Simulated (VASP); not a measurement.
Here is a VASP 6.6.1 calculation.

Contents of INCAR:

```
SYSTEM = O
ALGO = Normal ; EDIFF = 1E-7
ENCUT = 520 ; ISIF = 2
ISMEAR = 0 ; LASPH = .True.
LCHARG = .False. ; LREAL = .False.
LWAVE = .False. ; NBANDS = 13
NELM = 80 ; PREC = Accurate
SIGMA = 0.15
```

Contents of KPOINTS:

```
k-points
0
Gamma
  22 22 22
  0 0 0
```

The input POSCAR:

```
O
1.0
    0.0000000000      1.6152925870      3.5311916127
    1.6048646972      0.0000000000      3.5311916127
    1.6048646972      1.6152925870      0.0000000000
O
2
Direct
    0.0808467867      0.0808467867      0.9191532133
    0.9191532133      0.9191532133      0.0808467867
```

Potentials or basis: VASP PAW LDA potentials, release 64 (O).

Launch:

```sh
$ cat potpaw_LDA.64/O/POTCAR > POTCAR
$ mpirun -np 1 vasp_std > vasp.out
```

Question: What does it give for the pressure?

Answer: 26.7 GPa.

Question: Estimate the band gap on the k mesh.

Answer: Zero (bands 6 and 7 overlap by 3.21 eV).

Question: What does it give for the largest force?

Answer: 7.798 eV/Å.

Forces on the atoms (eV/Å):
```
O    0.000  0.000  7.798
O    0.000  0.000 -7.798
```

Caveat: the standard files for N, O and F lose accuracy on very short bonds; spin is off for a triplet molecule; the stress differs along the axes, from 0 to 79 GPa; forces of over 1 eV/Å act on the atoms, so gaps and moduli don't describe the material at rest.

Cost: the LDA single point behind this (2 atoms in its input) needed 6.7 min of wall time on one MPI rank of Intel Xeon 6975P-C (Granite Rapids). The host was shared, so the time is rough.
